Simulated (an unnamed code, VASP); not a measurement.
# One calculation of Na27ICl26, two programs

```xyz
54
Lattice="8.5800 0.0000 0.0000 0.0000 8.5800 0.0000 0.0000 0.0000 8.5800" Properties=species:S:1:pos:R:3 pbc="T T T"
Na   -0.0628   -0.0628   -0.0628
Na   -0.0628   -0.0628    2.9228
Na   -0.0055   -0.0055    5.7200
Na   -0.0628    2.9228   -0.0628
Na   -0.0628    2.9228    2.9228
Na   -0.0055    2.8655    5.7200
Na   -0.0055    5.7200   -0.0055
Na   -0.0055    5.7200    2.8655
Na    0.0077    5.7200    5.7200
Na    2.9228   -0.0628   -0.0628
Na    2.9228   -0.0628    2.9228
Na    2.8655   -0.0055    5.7200
Na    2.9228    2.9228   -0.0628
Na    2.9228    2.9228    2.9228
Na    2.8655    2.8655    5.7200
Na    2.8655    5.7200   -0.0055
Na    2.8655    5.7200    2.8655
Na    2.8523    5.7200    5.7200
Na    5.7200   -0.0055   -0.0055
Na    5.7200   -0.0055    2.8655
Na    5.7200    0.0077    5.7200
Na    5.7200    2.8655   -0.0055
Na    5.7200    2.8655    2.8655
Na    5.7200    2.8523    5.7200
Na    5.7200    5.7200    0.0077
Na    5.7200    5.7200    2.8523
Na    5.7200    5.7200    5.7200
I     1.4300    1.4300    1.4300
Cl    1.4300    1.4300    4.3365
Cl    1.4300    1.4300    7.1035
Cl    1.4300    4.3365    1.4300
Cl    1.4300    4.2940    4.2940
Cl    1.4300    4.2940    7.1460
Cl    1.4300    7.1035    1.4300
Cl    1.4300    7.1460    4.2940
Cl    1.4300    7.1460    7.1460
Cl    4.3365    1.4300    1.4300
Cl    4.2940    1.4300    4.2940
Cl    4.2940    1.4300    7.1460
Cl    4.2940    4.2940    1.4300
Cl    4.3042    4.3042    4.3042
Cl    4.3042    4.3042    7.1358
Cl    4.2940    7.1460    1.4300
Cl    4.3042    7.1358    4.3042
Cl    4.3042    7.1358    7.1358
Cl    7.1035    1.4300    1.4300
Cl    7.1460    1.4300    4.2940
Cl    7.1460    1.4300    7.1460
Cl    7.1460    4.2940    1.4300
Cl    7.1358    4.3042    4.3042
Cl    7.1358    4.3042    7.1358
Cl    7.1460    7.1460    1.4300
Cl    7.1358    7.1358    4.3042
Cl    7.1358    7.1358    7.1358
```

Alike in both runs: functional PBE; k mesh 2 × 2 × 2; occupations fermi-dirac, width 0.01 eV; no spin polarisation.

The unnamed code relaxed the structure, and its values are those at the end. VASP's run is a single point on that final structure, the one shown.

|  | VASP | unnamed code |
| --- | --- | --- |
| version | VASP 6.6.1 | unnamed code |
| potentials or method | VASP PAW PBE potentials, release 64 (Na_pv, I, Cl) | plane-wave PAW, scalar-relativistic |
| plane-wave cutoff (eV) | 400 | 420 |
| valence electrons in the cell | 378 | 442 |

The unnamed code gave:

| Quantity | Value |
| --- | --- |
| gap on the k mesh at the Fermi level (eV) | 3.27 |
| pressure (GPa) | 69.1 |
| rms of the force components (eV/Å) | 0.003 |

Question: Which values does VASP return?

Answer: gap on the k mesh at the Fermi level (eV): 3.31; pressure (GPa): 69.1; rms of the force components (eV/Å): 0.004.

Both programs put the cell under a high pressure, so it lies far from rest at this level. VASP's potentials hold 378 valence electrons a cell and the unnamed code's 442, so a difference there can come from the potentials and not from the codes. The unnamed code's warnings: stress scf threshold loose.

Spin-orbit coupling is off throughout.

Time and hardware:

- unnamed code: 110 s of wall time on 1 thread (processor not recorded), started by `dft run input.yaml --threads 1 --pin off --max-ram 3072MiB --backend cpu --events-out ev --progress --plain --runs-dir out`.

Each run was timed once on a host shared with other jobs, which can slow it. The unnamed code's time covers its whole relaxation, of 4 steps. The unnamed code was a development build.
